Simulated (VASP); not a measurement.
**BeS: single point with PBE**

Crystal: BeS.

```xyz
2
Lattice="-0.0876 2.4441 2.4441 2.4441 -0.0876 2.4441 2.4441 2.4441 -0.0876" Properties=species:S:1:pos:R:3 pbc="T T T"
Be   -0.0070   -0.0070   -0.0070
S     1.2071    1.2071    1.2071
```

This cell differs from its parent crystal: epitaxial 111 strain +4.0%.

```yaml
Program: VASP 6.6.1
Task: single point
Functional: PBE
Potentials_or_basis: VASP PAW PBE potentials, release 64 (Be, S)
Cutoff: 520 eV
k_mesh: 10 × 10 × 10
Occupations: fermi-dirac, width 0.02 eV
Spin: no spin polarisation
Dipole_correction: no
Further_INCAR_settings: ALGO = Normal; EDIFF = 1e-07; NBANDS = 11
```

The pressure is -4.8 GPa. The largest force is 0.016 eV/Å. The band gap on the k mesh is 3.05 eV, indirect (least direct gap 4.83 eV).

Forces on the atoms (eV/Å):
```
Be  -0.009 -0.009 -0.009
S    0.009  0.009  0.009
```

Stress tensor (GPa, compression positive):
```
-4.79  2.59  2.59
 2.59 -4.79  2.59
 2.59  2.59 -4.79
```

Levels at points of the mesh, in eV from the valence-band top:
```csv
k point,band 1,band 2,band 3,band 4,band 5,band 6,band 7,band 8
"(0.00, 0.00, 0.00)",-13.39,-0.27,-0.27,0.00,4.83,5.29,5.29,6.23
"(0.50, 0.00, 0.00)",-12.04,-5.51,-1.07,-0.98,5.13,6.27,6.70,10.65
"(0.50, 0.50, 0.00)",-11.50,-4.83,-2.77,-2.35,3.05,4.83,11.76,12.01
"(0.50, 0.50, 0.50)",-11.79,-5.46,-1.36,-1.36,4.63,6.15,6.15,10.47
```

It took 37 s on 1 thread of Intel Xeon 6975P-C, on a shared host, peak memory 0.17 GiB.

Caveat: the cell differs from its parent crystal (epitaxial 111 strain +4.0%). A k mesh can miss the band edges.
